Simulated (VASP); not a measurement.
# WS2 in VASP: single point with PBEsol+D3(BJ)

Aim: the single point of WS2 with PBEsol+D3(BJ).

All numbers are computed with VASP 6.6.1; they aren't measurements. Logs are shortened: lines on timing, memory, paths and dates and some standing lists are left out, and cuts for length are marked.

## (1) The cell of the first run

The cell holds a sheet with vacuum, 3 atoms: a = 3.124 Å, b = 3.124 Å, c = 30.080 Å, α = 90.00°, β = 90.00°, γ = 120.00°.

## (2) Single point, PBEsol+D3(BJ)

Contents of INCAR:

```
SYSTEM = WS2
ALGO = Normal ; DIPOL = 0.5 0.5 0.285
EDIFF = 1E-6 ; ENCUT = 400
GGA = PS ; GGA_COMPAT = .False.
IDIPOL = 3 ; ISIF = 2
ISMEAR = 0 ; IVDW = 12
LASPH = .True. ; LCHARG = .False.
LDIPOL = .True. ; LREAL = .False.
LWAVE = .False. ; NBANDS = 20
NELM = 120 ; NELMDL = -8
PREC = Accurate ; SIGMA = 0.03
```

Contents of KPOINTS:

```
k-points
0
Gamma
  12 12 1
  0 0 0
```

Contents of POSCAR:

```
WS2
1.0
    3.1238466938      0.0000000000      0.0000000000
   -1.5619233469      2.7053305943      0.0000000000
    0.0000000000      0.0000000000     30.0800000023
S W
2 1
Direct
    0.6666666667      0.3333333333      0.2326289286
    0.6666666667      0.3333333333      0.3371849011
    0.3333333333      0.6666666667      0.2849069149
```

Potentials or basis: VASP PAW PBE potentials, release 64 (S, W_sv).

Started as:

```
cat potpaw_PBE.64/S/POTCAR potpaw_PBE.64/W_sv/POTCAR > POTCAR
mpirun -np 1 vasp_std > vasp.out
```

OUTCAR:

```text
SYSTEM = WS2
   EDIFF = 1E-6
   ENCUT = 400
   GGA = PS
   ISIF = 2
   ISMEAR = 0
   IVDW = 12
   LASPH = .True.
   LREAL = .False.
   NELM = 120
   NELMDL = -8
   PREC = Accurate
 IVDW          = 12

 ion  position               nearest neighbor table
   1  0.667  0.333  0.233-   3 2.39   3 2.39   3 2.39
   2  0.667  0.333  0.337-   3 2.39   3 2.39   3 2.39
   3  0.333  0.667  0.285-   2 2.39   2 2.39   2 2.39   1 2.39   1 2.39   1 2.39

  LATTYP: Found a hexagonal cell.
 ALAT       =     3.1238466938
 C/A-ratio  =     9.6291537168

  Lattice vectors:

 A1 = (   3.1238466938,   0.0000000000,   0.0000000000)
 A2 = (  -1.5619233469,   2.7053305943,   0.0000000000)
 A3 = (   0.0000000000,   0.0000000000,  30.0800000023)

Analysis of symmetry for initial positions (statically):
=====================================================================
 Subroutine PRICEL returns:
 Original cell was already a primitive cell.

 Routine SETGRP: Setting up the symmetry group for a
 hexagonal supercell.

 Subroutine GETGRP returns: Found 12 space group operations
 (whereof  6 operations were pure point group operations)
 out of a pool of 24 trial point group operations.

The static configuration has the point symmetry C_3v.
 The point group associated with its full space group is D_3h.

Analysis of symmetry for dynamics (positions and initial velocities):
=====================================================================
 Subroutine PRICEL returns:
 Original cell was already a primitive cell.

 Routine SETGRP: Setting up the symmetry group for a
 hexagonal supercell.

 Subroutine GETGRP returns: Found 12 space group operations
 (whereof  6 operations were pure point group operations)
 out of a pool of 24 trial point group operations.

The dynamic configuration has the point symmetry C_3v.
 The point group associated with its full space group is D_3h.

 Subroutine INISYM returns: Found 12 space group operations
 (whereof  6 operations are pure point group operations),
 and found     1 'primitive' translations

----------------------------------------------------------------------------------------

                                     Primitive cell

  volume of cell :     254.2072

  direct lattice vectors                    reciprocal lattice vectors
     3.123846694  0.000000000  0.000000000     0.320118142  0.184820296  0.000000000
    -1.561923347  2.705330594  0.000000000     0.000000000  0.369640591  0.000000000
     0.000000000  0.000000000 30.080000002     0.000000000  0.000000000  0.033244681

  length of vectors
     3.123846694  3.123846694 30.080000002     0.369640591  0.369640591  0.033244681

  position of ions in fractional coordinates (direct lattice)
     0.666666667  0.333333333  0.232628929
     0.666666667  0.333333333  0.337184901
     0.333333333  0.666666667  0.284906915

  ion indices of the primitive-cell ions
   primitive index   ion index
                 1           1
                 2           2
                 3           3

----------------------------------------------------------------------------------------

 KPOINTS: k-points

Automatic generation of k-mesh.
 Grid dimensions read from file:
 generate k-points for:   12   12    1

 Generating k-lattice:

  Cartesian coordinates                     Fractional coordinates (reciprocal lattice)
     0.026676512  0.015401691  0.000000000     0.083333333  0.000000000  0.000000000
     0.000000000  0.030803383  0.000000000     0.000000000  0.083333333  0.000000000
     0.000000000  0.000000000  0.033244681     0.000000000  0.000000000  1.000000000

  Length of vectors
     0.030803383  0.030803383  0.033244681

  Shift w.r.t. Gamma in fractional coordinates (k-lattice)
     0.000000000  0.000000000  0.000000000

 Subroutine IBZKPT returns following result:
 ===========================================

 Found     19 irreducible k-points:

 Following reciprocal coordinates:
            Coordinates               Weight
  0.000000  0.000000  0.000000      1.000000
  0.083333 -0.000000  0.000000      6.000000
  0.166667 -0.000000  0.000000      6.000000
  0.250000  0.000000  0.000000      6.000000
  0.333333  0.000000  0.000000      6.000000
  0.416667 -0.000000  0.000000      6.000000
[... 11 lines left out ...]
  0.333333  0.250000  0.000000     12.000000
  0.333333  0.333333  0.000000      2.000000
   k-points           NKPTS =     19   k-points in BZ     NKDIM =     19   number of bands    NBANDS=     20
   number of dos      NEDOS =    301   number of ions     NIONS =      3
   total plane-waves  NPLWV =  78400
   dimension x,y,z NGX =    20 NGY =   20 NGZ =  196
   dimension x,y,z NGXF=    40 NGYF=   40 NGZF=  392
   ions per type =               2   1
   NGX,Y,Z   is equivalent  to a cutoff of  10.64, 10.64, 10.83 a.u.
   NGXF,Y,Z  is equivalent  to a cutoff of  21.29, 21.29, 21.67 a.u.
 SYSTEM =  WS2
   PREC   = accura    normal or accurate (medium, high low for compatibility)
   ISTART =      0    job   : 0-new  1-cont  2-samecut
   ICHARG =      2    charge: 1-file 2-atom 10-const
   ISPIN  =      1    spin polarized calculation?
   LNONCOLLINEAR =      F non collinear calculations
   LSORBIT =      F    spin-orbit coupling
   LASPH  =      T    aspherical Exc in radial PAW
   ENCUT  =  400.0 eV  29.40 Ry    5.42 a.u.   5.09  5.09 49.05*2*pi/ulx,y,z
   NELM   =    120;   NELMIN=  2; NELMDL= -8     # of ELM steps
   EDIFF  = 0.1E-05   stopping-criterion for ELM
   LREAL  =      F    real-space projection
   EDIFFG = 0.1E-04   stopping-criterion for IOM
   NSW    =      0    number of steps for IOM
   IBRION =     -1    ionic relax: 0-MD 1-quasi-New 2-CG
   NFREE  =      0    steps in history (QN), initial steepest desc. (CG)
   ISIF   =      2    stress and relaxation
   ISYM   =      2    0-nonsym 1-usesym 2-fastsym
   POTIM  = 0.5000    time-step for ionic-motion
   TEBEG  =    0.0;   TEEND  =   0.0 temperature during run
   PSTRESS=    0.0 pullay stress
   NELECT =      26.0000    total number of electrons
   NUPDOWN=      -1.0000    fix difference up-down
   EMIN   =  10.00;   EMAX   =-10.00  energy-range for DOS
   EFERMI =   0.00;   METHOD = LEGACY
   ISMEAR =     0;   SIGMA  =   0.03  broadening in eV -4-tet -1-fermi 0-gaus
   EFERMI_NEDOS =   21; number of points for ismear=-14 and -15
   IALGO  =     38    algorithm
   IMIX   =      4    mixing-type and parameters
     AMIX     =   0.40;   BMIX     =  1.00
     AMIX_MAG =   1.60;   BMIX_MAG =  1.00
  volume/ion in A,a.u.               =      84.74       571.83
  Fermi-wavevector in a.u.,A,eV,Ry     =   0.765602  1.446779  7.975016  0.586147
  Thomas-Fermi vector in A             =   1.865759
   LORBIT       =      0    0 simple, 1 ext, 2 COOP (PROOUT), +10 PAW based schemes
   GGA     = PS    functional components
   LHFCALC =     F    Hartree Fock is set to
   AEXX    =    0.0000 exact exchange contribution
   IVDW    =    12    specifies the selected vdW correction
   LEPSILON=     F    determine dielectric tensor
   LRPA    =     F    only Hartree local field effects (RPA)
 non-spin polarized calculation
 Gauss-broadening in eV      SIGMA  =   0.03
  energy-cutoff  :      400.00
  volume of cell :      254.21
 maximum number of plane-waves:      4653
   NGX = 11   NGY = 11   NGZ = 99

 dipolmoment           0.000000      0.000000     -0.000026 electrons x Angstroem

 number of electron      26.0000005 magnetization

 dipolmoment           0.000000      0.000000      0.000005 electrons x Angstroem

 Free energy of the ion-electron system (eV)
  ---------------------------------------------------
  ext. energy  EPLUGINS =         0.00000000
  ---------------------------------------------------
  free energy    TOTEN  =       -25.24178953 eV

  energy without entropy =      -25.24178953  energy(sigma->0) =      -25.24178953

 E-fermi :  -2.8903     XC(G=0):  -2.6364

 val. band max:       -3.0787384746   @ k =   0.3333   0.3333   0.0000
 cond. band min:      -1.0882209158   @ k =   0.1667   0.1667   0.0000
 fundamental gap:      1.9905175589
 Fermi energy:        -2.8903479219

 k-point     1 :       0.0000    0.0000    0.0000
  band No.  band energies     occupation
      1     -76.9577      2.00000
      2     -41.2547      2.00000
      3     -41.0333      2.00000
      4     -41.0333      2.00000
      5     -18.0491      2.00000
      6     -16.3553      2.00000
[... 12 lines left out ...]
     19       2.2967      0.00000
     20       2.5895      0.00000

 k-point     2 :       0.0833   -0.0000    0.0000
  band No.  band energies     occupation
      1     -76.9562      2.00000
      2     -41.2496      2.00000
      3     -41.0615      2.00000
      4     -41.0398      2.00000
      5     -17.9247      2.00000
      6     -16.3086      2.00000
[... 12 lines left out ...]
     19       2.4404      0.00000
     20       2.7917      0.00000

 k-point     3 :       0.1667   -0.0000    0.0000
  band No.  band energies     occupation
      1     -76.9522      2.00000
      2     -41.2356      2.00000
      3     -41.1378      2.00000
      4     -41.0575      2.00000
      5     -17.5696      2.00000
      6     -16.1758      2.00000
[... 12 lines left out ...]
     19       2.8587      0.00000
     20       3.2344      0.00000

 k-point     4 :       0.2500    0.0000    0.0000
  band No.  band energies     occupation
      1     -76.9466      2.00000
      2     -41.2405      2.00000
      3     -41.2164      2.00000
      4     -41.0816      2.00000
      5     -17.0397      2.00000
      6     -15.9797      2.00000
[... 12 lines left out ...]
     19       3.5052      0.00000
     20       3.9258      0.00000

 k-point     5 :       0.3333    0.0000    0.0000
  band No.  band energies     occupation
      1     -76.9411      2.00000
      2     -41.3415      2.00000
      3     -41.1971      2.00000
      4     -41.1055      2.00000
      5     -16.4342      2.00000
      6     -15.7626      2.00000
[... 12 lines left out ...]
     19       4.1669      0.00000
     20       4.3888      0.00000

 k-point     6 :       0.4167   -0.0000    0.0000
  band No.  band energies     occupation
      1     -76.9371      2.00000
      2     -41.4143      2.00000
      3     -41.1830      2.00000
      4     -41.1230      2.00000
      5     -15.9153      2.00000
      6     -15.5864      2.00000
[... 12 lines left out ...]
     19       4.4262      0.00000
     20       4.6516      0.00000

 k-point     7 :       0.5000    0.0000    0.0000
  band No.  band energies     occupation
      1     -76.9356      2.00000
      2     -41.4408      2.00000
      3     -41.1778      2.00000
      4     -41.1293      2.00000
      5     -15.7011      2.00000
      6     -15.5174      2.00000
[... 12 lines left out ...]
     19       4.5464      0.00000
     20       4.8792      0.00000
[... 162 lines left out ...]
 k-point    15 :       0.3333    0.1667    0.0000
  band No.  band energies     occupation
      1     -76.9356      2.00000
      2     -41.3900      2.00000
      3     -41.1824      2.00000
      4     -41.1779      2.00000
      5     -15.7289      2.00000
      6     -15.4945      2.00000
[... 12 lines left out ...]
     19       5.2633      0.00000
     20       5.4591      0.00000

 k-point    16 :       0.4167    0.1667    0.0000
  band No.  band energies     occupation
      1     -76.9343      2.00000
      2     -41.4076      2.00000
      3     -41.1935      2.00000
      4     -41.1734      2.00000
      5     -15.5397      2.00000
      6     -15.4274      2.00000
[... 12 lines left out ...]
     19       5.6611      0.00000
     20       6.2226      0.00000

 k-point    17 :       0.2500    0.2500    0.0000
  band No.  band energies     occupation
      1     -76.9356      2.00000
      2     -41.3659      2.00000
      3     -41.2073      2.00000
      4     -41.1779      2.00000
      5     -15.7379      2.00000
      6     -15.4868      2.00000
[... 12 lines left out ...]
     19       5.0623      0.00000
     20       5.4923      0.00000

 k-point    18 :       0.3333    0.2500    0.0000
  band No.  band energies     occupation
      1     -76.9335      2.00000
      2     -41.3706      2.00000
      3     -41.2484      2.00000
      4     -41.1708      2.00000
      5     -15.4463      2.00000
      6     -15.3717      2.00000
[... 12 lines left out ...]
     19       4.7961      0.00000
     20       6.1258      0.00000

 k-point    19 :       0.3333    0.3333    0.0000
  band No.  band energies     occupation
      1     -76.9328      2.00000
      2     -41.3379      2.00000
      3     -41.2983      2.00000
      4     -41.1682      2.00000
      5     -15.3400      2.00000
      6     -15.3223      2.00000
[... 12 lines left out ...]
     19       4.1870      0.00000
     20       6.3030      0.00000

------------------------ aborting loop because EDIFF is reached ----------------------------------------

 vacuum level on the upper side and lower side of the slab       (xc-potential included)        -0.007        -0.007

 Edisp (eV)   -0.75641

 E8    (eV) :    -0.5100

  FORCE on cell =-STRESS in cart. coord.  units (eV):
  Direction    XX          YY          ZZ          XY          YZ          ZX
  --------------------------------------------------------------------------------------
  -------------------------------------------------------------------------------------
  Total       0.03180     0.03180     0.03598     0.00000    -0.00000     0.00000
  in kB       0.20044     0.20044     0.22678     0.00000    -0.00000     0.00000
  external pressure =        0.21 kB  Pullay stress =        0.00 kB

 VOLUME and BASIS-vectors are now :
 -----------------------------------------------------------------------------
  energy-cutoff  :      400.00
  volume of cell :      254.21
      direct lattice vectors                 reciprocal lattice vectors
     3.123846694  0.000000000  0.000000000     0.320118142  0.184820296  0.000000000
    -1.561923347  2.705330594  0.000000000     0.000000000  0.369640591  0.000000000
     0.000000000  0.000000000 30.080000002     0.000000000  0.000000000  0.033244681

 POSITION                                       TOTAL-FORCE (eV/Angst)
 -----------------------------------------------------------------------------------
      1.56192      0.90178      6.99748         0.000000      0.000000     -0.020040
      1.56192      0.90178     10.14252         0.000000      0.000000      0.020040
     -0.00000      1.80355      8.57000        -0.000000     -0.000000     -0.000000
 -----------------------------------------------------------------------------------
    total drift:                                0.000001     -0.000000      0.000219

  FREE ENERGIE OF THE ION-ELECTRON SYSTEM (eV)
  ---------------------------------------------------
  free  energy   TOTEN  =       -25.9981989093 eV

  energy  without entropy=      -25.9981989093  energy(sigma->0) =      -25.99819891

 vacuum level on the upper side and lower side of the slab         2.593         2.593
```

Wall time 1.9 min (1 thread of Intel Xeon 8481C, shared host); peak memory 0.29 GiB.

Results:

```yaml
Free_energy: -25.9982 eV
Largest_force: 0.020 eV/Å
Band_gap_on_the_k_mesh: 1.99 eV (least direct gap 2.04 eV)
Dispersion_energy_per_atom: -0.252 eV
```

Forces in eV/Å, atoms in the order of the input:
```
S    0.000  0.000 -0.020
S    0.000  0.000  0.020
W    0.000  0.000  0.000
```

Levels at points of the mesh, in eV from the valence-band top:
```tsv
k point	band 10	band 11	band 12	band 13	band 14	band 15	band 16	band 17
(0.00, 0.00, 0.00)	-2.28	-1.52	-1.52	-0.22	3.05	3.05	3.20	3.20
(0.50, 0.00, 0.00)	-3.43	-2.26	-1.13	-0.99	3.11	3.48	4.10	4.90
```

Caveat: the PAW data sets were made with another functional, which shifts forces and pressure a little; spin-orbit coupling is left out, which moves the levels of the heavy elements.
